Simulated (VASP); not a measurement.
Here is a VASP 6.6.1 calculation.

INCAR

```
PREC = Accurate
ENCUT = 750
EDIFF = 1E-6
ISMEAR = 0
SIGMA = 0.01
LREAL = False
LASPH = True
NELM = 120
ALGO = Normal
ISIF = 2
LWAVE = False
LCHARG = False
GGA = PE
NBANDS = 9
GGA_COMPAT = False
```

KPOINTS

```
Automatic mesh
0
Gamma
  18 18 18
```

File POSCAR:

```
LiH
1.0
    0.0000000000      2.0367500000      2.0367500000
    2.0367500000      0.0000000000      2.0367500000
    2.0367500000      2.0367500000      0.0000000000
Li H
1 1
Direct
    0.0000000000      0.0000000000      0.0000000000
    0.5000000000      0.5000000000      0.5000000000
```

Potentials or basis: VASP PAW PBE potentials, release 64 (Li_sv, H).

Run with:

```bash
$ cat potpaw_PBE.64/Li_sv/POTCAR potpaw_PBE.64/H/POTCAR > POTCAR
$ mpirun -np 1 vasp_std > vasp.out
```

Problem. What does it give for the band gap on the k mesh?

Solution. 3.01 eV.

Problem. Predict the pressure.

Solution. -1.8 GPa.

A k mesh can miss the band edges. As with any semilocal functional, this PBE gap is likely too small.

The PBE single point behind this (2 atoms in its input) needed 52 s of wall time on one MPI rank of Intel Xeon (Emerald Rapids). The host was shared with other jobs.
